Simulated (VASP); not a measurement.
# Ge2Sb2Te5 (P-3m1) in VASP: notebook

Runs on Ge2Sb2Te5. Level: PBE. Tasks: single point.

Everything below comes from runs of VASP 6.6.1. Logs are shortened: lines on timing, memory, paths and dates and some standing lists are left out, and cuts for length are marked.

## (1) The cell of the first run

Symmetry: P-3m1, No. 164, trigonal system. Conventional cell: a = 4.264 Å, b = 4.264 Å, c = 18.566 Å, α = 90.00°, β = 90.00°, γ = 120.00°. Ge (site symmetry 3m) has 6 Te at 2.84 to 3.32 Å within 3.7 Å. Within 4.0 Å of Sb (site symmetry 3m) lie 6 Te at 3.02 to 3.19 Å. Within 4.3 Å of Te (site symmetry -3m) lie 6 Sb at 3.19 Å and 6 Te at 4.26 Å. Within 4.0 Å of Te (site symmetry 3m) lie 3 Sb at 3.02 Å and 3 Ge at 3.32 Å. Within 3.7 Å of Te (site symmetry 3m) lie 3 Ge at 2.84 Å.

## (2) Single point, PBE (the distance across one plane changed)

INCAR reads:

```
SYSTEM = Ge2Sb2Te5
PREC = Accurate ; ENCUT = 520
EDIFF = 1E-6 ; ISMEAR = 0
SIGMA = 0.15 ; LREAL = .False.
LASPH = .True. ; NELM = 100
ALGO = Normal ; ISIF = 2
LWAVE = .False. ; LCHARG = .True.
GGA = PE ; LELF = .True.
LVHAR = .True. ; NBANDS = 44
```

KPOINTS reads:

```
Automatic mesh
0
Gamma
  11 11 3
  0 0 0
```

POSCAR reads:

```
Ge2Sb2Te5
1.0
   -4.2638280272      0.0000000000      0.0000000000
   -2.1319140136     -3.6925833890      0.0000000000
    0.0000000000      0.0000000000     18.5657398959
Ge Sb Te
2 2 5
Direct
    0.0000000000      0.0000000000      0.8096730973
    1.0000000000      1.0000000000      0.1633955763
    0.3333333333      0.3333333333      0.5957717430
    0.6666666667      0.6666666667      0.3772969307
    1.0000000000      1.0000000000      0.4865343368
    0.3333333333      0.3333333333      0.2832313044
    0.6666666667      0.6666666667      0.6898373692
    0.3333333333      0.3333333333      0.8858856257
    0.6666666667      0.6666666667      0.0871830479
```

Potentials or basis: VASP PAW PBE potentials, release 64 (Ge_d, Sb, Te).

Launch:

```console
cat potpaw_PBE.64/Ge_d/POTCAR potpaw_PBE.64/Sb/POTCAR potpaw_PBE.64/Te/POTCAR > POTCAR
mpirun -np 1 vasp_std > vasp.out
```

OUTCAR:

```text
SYSTEM = Ge2Sb2Te5
   PREC = Accurate
   ENCUT = 520
   EDIFF = 1E-6
   ISMEAR = 0
   LREAL = .False.
   LASPH = .True.
   NELM = 100
   ISIF = 2
   GGA = PE

 ion  position               nearest neighbor table
   1  0.000  0.000  0.810-   8 2.84   8 2.84   8 2.84
   2  0.000  0.000  0.163-   9 2.84   9 2.84   9 2.84
   3  0.333  0.333  0.596-   7 3.02   7 3.02   7 3.02   5 3.19   5 3.19   5 3.19
   4  0.667  0.667  0.377-   6 3.02   6 3.02   6 3.02   5 3.19   5 3.19   5 3.19
   5  0.000  0.000  0.487-   4 3.19   4 3.19   4 3.19   3 3.19   3 3.19   3 3.19
   6  0.333  0.333  0.283-   4 3.02   4 3.02   4 3.02
   7  0.667  0.667  0.690-   3 3.02   3 3.02   3 3.02
   8  0.333  0.333  0.886-   1 2.84   1 2.84   1 2.84
   9  0.667  0.667  0.087-   2 2.84   2 2.84   2 2.84

  LATTYP: Found a hexagonal cell.
 ALAT       =     4.2638280273
 C/A-ratio  =     4.3542421920

  Lattice vectors:

 A1 = (   2.1319140136,   3.6925833890,   0.0000000000)
 A2 = (  -4.2638280272,   0.0000000000,   0.0000000000)
 A3 = (   0.0000000000,   0.0000000000,  18.5657398959)

Analysis of symmetry for initial positions (statically):
=====================================================================
 Subroutine PRICEL returns:
 Original cell was already a primitive cell.

 Routine SETGRP: Setting up the symmetry group for a
 hexagonal supercell.

 Subroutine GETGRP returns: Found 12 space group operations
 (whereof  6 operations were pure point group operations)
 out of a pool of 24 trial point group operations.

The static configuration has the point symmetry C_3v.
 The point group associated with its full space group is D_3d.

Analysis of symmetry for dynamics (positions and initial velocities):
=====================================================================
 Subroutine PRICEL returns:
 Original cell was already a primitive cell.

 Routine SETGRP: Setting up the symmetry group for a
 hexagonal supercell.

 Subroutine GETGRP returns: Found 12 space group operations
 (whereof  6 operations were pure point group operations)
 out of a pool of 24 trial point group operations.

The dynamic configuration has the point symmetry C_3v.
 The point group associated with its full space group is D_3d.

 Subroutine INISYM returns: Found 12 space group operations
 (whereof  6 operations are pure point group operations),
 and found     1 'primitive' translations

----------------------------------------------------------------------------------------

                                     Primitive cell

  volume of cell :     292.3090

  direct lattice vectors                    reciprocal lattice vectors
    -4.263828027  0.000000000  0.000000000    -0.234531035  0.135406556  0.000000000
    -2.131914014 -3.692583389  0.000000000     0.000000000 -0.270813112  0.000000000
     0.000000000  0.000000000 18.565739896     0.000000000  0.000000000  0.053862653

  length of vectors
     4.263828027  4.263828027 18.565739896     0.270813112  0.270813112  0.053862653

  position of ions in fractional coordinates (direct lattice)
     0.000000000  0.000000000  0.809673097
     0.000000000  0.000000000  0.163395576
     0.333333333  0.333333333  0.595771743
     0.666666667  0.666666667  0.377296931
     0.000000000  0.000000000  0.486534337
     0.333333333  0.333333333  0.283231304
     0.666666667  0.666666667  0.689837369
     0.333333333  0.333333333  0.885885626
     0.666666667  0.666666667  0.087183048

  ion indices of the primitive-cell ions
   primitive index   ion index
                 1           1
                 2           2
                 3           3
                 4           4
                 5           5
                 6           6
                 7           7
                 8           8
                 9           9

----------------------------------------------------------------------------------------

 KPOINTS: Automatic mesh

Automatic generation of k-mesh.
 Grid dimensions read from file:
 generate k-points for:   11   11    3

 Generating k-lattice:

  Cartesian coordinates                     Fractional coordinates (reciprocal lattice)
    -0.021321003  0.012309687  0.000000000     0.090909091  0.000000000  0.000000000
     0.000000000 -0.024619374  0.000000000     0.000000000  0.090909091  0.000000000
     0.000000000  0.000000000  0.017954218     0.000000000  0.000000000  0.333333333

  Length of vectors
     0.024619374  0.024619374  0.017954218

  Shift w.r.t. Gamma in fractional coordinates (k-lattice)
     0.000000000  0.000000000  0.000000000

 Subroutine IBZKPT returns following result:
 ===========================================

 Found     42 irreducible k-points:

 Following reciprocal coordinates:
            Coordinates               Weight
  0.000000  0.000000  0.000000      1.000000
  0.090909 -0.000000  0.000000      6.000000
  0.181818  0.000000  0.000000      6.000000
  0.272727  0.000000  0.000000      6.000000
  0.363636  0.000000  0.000000      6.000000
  0.454545  0.000000  0.000000      6.000000
[... 16 lines left out ...]
  0.272727  0.272727  0.333333      6.000000
  0.363636  0.000000  0.333333      6.000000
 [... further k-points ...]
   k-points           NKPTS =     42   k-points in BZ     NKDIM =     42   number of bands    NBANDS=     44
   number of dos      NEDOS =    301   number of ions     NIONS =      9
   total plane-waves  NPLWV = 143360
   dimension x,y,z NGX =    32 NGY =   32 NGZ =  140
   dimension x,y,z NGXF=    64 NGYF=   64 NGZF=  280
   ions per type =               2   2   5
   NGX,Y,Z   is equivalent  to a cutoff of  12.48, 12.48, 12.54 a.u.
   NGXF,Y,Z  is equivalent  to a cutoff of  24.95, 24.95, 25.07 a.u.
 SYSTEM =  Ge2Sb2Te5
   PREC   = accura    normal or accurate (medium, high low for compatibility)
   ISTART =      0    job   : 0-new  1-cont  2-samecut
   ICHARG =      2    charge: 1-file 2-atom 10-const
   ISPIN  =      1    spin polarized calculation?
   LNONCOLLINEAR =      F non collinear calculations
   LSORBIT =      F    spin-orbit coupling
   LASPH  =      T    aspherical Exc in radial PAW
   ENCUT  =  520.0 eV  38.22 Ry    6.18 a.u.   7.93  7.93 34.52*2*pi/ulx,y,z
   NELM   =    100;   NELMIN=  2; NELMDL= -5     # of ELM steps
   EDIFF  = 0.1E-05   stopping-criterion for ELM
   LREAL  =      F    real-space projection
   EDIFFG = 0.1E-04   stopping-criterion for IOM
   NSW    =      0    number of steps for IOM
   IBRION =     -1    ionic relax: 0-MD 1-quasi-New 2-CG
   NFREE  =      0    steps in history (QN), initial steepest desc. (CG)
   ISIF   =      2    stress and relaxation
   ISYM   =      2    0-nonsym 1-usesym 2-fastsym
   POTIM  = 0.5000    time-step for ionic-motion
   TEBEG  =    0.0;   TEEND  =   0.0 temperature during run
   PSTRESS=    0.0 pullay stress
   NELECT =      68.0000    total number of electrons
   NUPDOWN=      -1.0000    fix difference up-down
   EMIN   =  10.00;   EMAX   =-10.00  energy-range for DOS
   EFERMI =   0.00;   METHOD = LEGACY
   ISMEAR =     0;   SIGMA  =   0.15  broadening in eV -4-tet -1-fermi 0-gaus
   EFERMI_NEDOS =   21; number of points for ismear=-14 and -15
   IALGO  =     38    algorithm
   IMIX   =      4    mixing-type and parameters
     AMIX     =   0.40;   BMIX     =  1.00
     AMIX_MAG =   1.60;   BMIX_MAG =  1.00
  volume/ion in A,a.u.               =      32.48       219.18
  Fermi-wavevector in a.u.,A,eV,Ry     =   1.006848  1.902666 13.792797  1.013742
  Thomas-Fermi vector in A             =   2.139616
   LORBIT       =      0    0 simple, 1 ext, 2 COOP (PROOUT), +10 PAW based schemes
   GGA     = PE    functional components
   LHFCALC =     F    Hartree Fock is set to
   AEXX    =    0.0000 exact exchange contribution
   IVDW    =     0    specifies the selected vdW correction
   LEPSILON=     F    determine dielectric tensor
   LRPA    =     F    only Hartree local field effects (RPA)
 non-spin polarized calculation
 Gauss-broadening in eV      SIGMA  =   0.15
  energy-cutoff  :      520.00
  volume of cell :      292.31
 maximum number of plane-waves:      7907
   NGX = 15   NGY = 15   NGZ = 69

 number of electron      68.0000026 magnetization

 Free energy of the ion-electron system (eV)
  ---------------------------------------------------
  ext. energy  EPLUGINS =         0.00000000
  ---------------------------------------------------
  free energy    TOTEN  =       -33.84857065 eV

  energy without entropy =      -33.84127227  energy(sigma->0) =      -33.84492146

 E-fermi :   5.5751     XC(G=0):  -9.0373

 val. band max:        5.5358408993   @ k =   0.0000   0.0000   0.3333
 cond. band min:       5.7108950281   @ k =   0.0909  -0.0000   0.3333
 fundamental gap:      0.1750541288
 Fermi energy:         5.5751461617

 k-point     1 :       0.0000    0.0000    0.0000
  band No.  band energies     occupation
      1     -19.2349      2.00000
      2     -19.2349      2.00000
      3     -19.2349      2.00000
      4     -19.2349      2.00000
      5     -19.2225      2.00000
      6     -19.2225      2.00000
[... 36 lines left out ...]
     43       7.6037      0.00000
     44       7.7355      0.00000

 k-point     2 :       0.0909   -0.0000    0.0000
  band No.  band energies     occupation
      1     -19.2350      2.00000
      2     -19.2350      2.00000
      3     -19.2347      2.00000
      4     -19.2347      2.00000
      5     -19.2226      2.00000
      6     -19.2226      2.00000
[... 36 lines left out ...]
     43       7.8440      0.00000
     44       7.9526      0.00000

 k-point     3 :       0.1818    0.0000    0.0000
  band No.  band energies     occupation
      1     -19.2353      2.00000
      2     -19.2353      2.00000
      3     -19.2341      2.00000
      4     -19.2341      2.00000
      5     -19.2229      2.00000
      6     -19.2229      2.00000
[... 976 lines left out ...]
     43       8.5224      0.00000
     44       8.7832      0.00000

 k-point    24 :       0.3636    0.0000    0.3333
  band No.  band energies     occupation
      1     -19.2363      2.00000
      2     -19.2363      2.00000
      3     -19.2329      2.00000
      4     -19.2329      2.00000
      5     -19.2236      2.00000
      6     -19.2236      2.00000
[... 36 lines left out ...]
     43       8.5988      0.00000
     44       8.8625      0.00000

 [... further k-points ...]

------------------------ aborting loop because EDIFF is reached ----------------------------------------

  FORCE on cell =-STRESS in cart. coord.  units (eV):
  Direction    XX          YY          ZZ          XY          YZ          ZX
  --------------------------------------------------------------------------------------
  -------------------------------------------------------------------------------------
  Total       -0.2866651     -0.2866651     -0.0024069      0.0000000      0.0000000      0.0000000
  in kB       -1.5712422     -1.5712422     -0.0131922      0.0000000      0.0000000      0.0000000
  external PRESSURE =      -1.0518922 kB  Pullay stress =       0.0000000 kB

 VOLUME and BASIS-vectors are now :
 -----------------------------------------------------------------------------
  energy-cutoff  :      520.00
  volume of cell :      292.31
      direct lattice vectors                 reciprocal lattice vectors
    -4.263828027  0.000000000  0.000000000    -0.234531035  0.135406556  0.000000000
    -2.131914014 -3.692583389  0.000000000     0.000000000 -0.270813112  0.000000000
     0.000000000  0.000000000 18.565739896     0.000000000  0.000000000  0.053862653

 POSITION                                       TOTAL-FORCE (eV/Angst)
 -----------------------------------------------------------------------------------
      0.00000      0.00000     15.03218        -0.000000     -0.000000      0.002794
      0.00000      0.00000      3.03356         0.000000      0.000000     -0.002794
     -2.13191     -1.23086     11.06094        -0.000000      0.000000     -0.018149
     -4.26383     -2.46172      7.00480        -0.000000      0.000000      0.018149
      0.00000      0.00000      9.03287        -0.000000      0.000000      0.000000
     -2.13191     -1.23086      5.25840        -0.000000     -0.000000     -0.015715
     -4.26383     -2.46172     12.80734         0.000000      0.000000      0.015715
     -2.13191     -1.23086     16.44712         0.000000     -0.000000      0.016264
     -4.26383     -2.46172      1.61862        -0.000000     -0.000000     -0.016264
 -----------------------------------------------------------------------------------
    total drift:                               -0.000000     -0.000000     -0.000456

  FREE ENERGIE OF THE ION-ELECTRON SYSTEM (eV)
  ---------------------------------------------------
  free  energy   TOTEN  =       -33.8485706510 eV

  energy  without entropy=      -33.8412722741  energy(sigma->0) =      -33.84492146
```

Wall time 6.2 min (1 thread of Intel Xeon 6975P-C (Granite Rapids), shared host); peak memory 0.69 GiB.

Results:

| Property | Result |
| --- | --- |
| Free energy | -33.8486 eV |
| Pressure | -0.1 GPa |
| Largest force | 0.018 eV/Å |
| Band gap on the k mesh | 0.01 eV |

Forces on the atoms (eV/Å):
```
Ge   0.000  0.000  0.003
Ge   0.000  0.000 -0.003
Sb   0.000  0.000 -0.018
Sb   0.000  0.000  0.018
Te   0.000  0.000  0.000
Te   0.000  0.000 -0.016
Te   0.000  0.000  0.016
Te   0.000  0.000  0.016
Te   0.000  0.000 -0.016
```

Stress tensor (GPa, compression positive):
```
-0.16  0.00  0.00
 0.00 -0.16  0.00
 0.00  0.00  0.00
```

Levels at points of the mesh, in eV from the valence-band top:
| k point | band 30 | band 31 | band 32 | band 33 | band 34 | band 35 | band 36 | band 37 | band 38 | band 39 |
| --- | --- | --- | --- | --- | --- | --- | --- | --- | --- | --- |
| (0.00, 0.00, 0.00) | -1.27 | -1.27 | -1.06 | -1.03 | 0.00 | 0.01 | 0.27 | 0.27 | 1.15 | 1.15 |

Caveat: the cell differs from its parent crystal (the distance across one plane changed); the smearing spreads over this small gap; spin-orbit coupling is left out, which moves the levels of the heavy elements; this functional lacks dispersion, which binds layers or chains, so the pressure and a relaxed spacing across them are unreliable. A k mesh can miss the band edges.

(Continued in part 2 of 2.)

The gap in the log of VASP goes by the Fermi energy; the results here count the filled bands.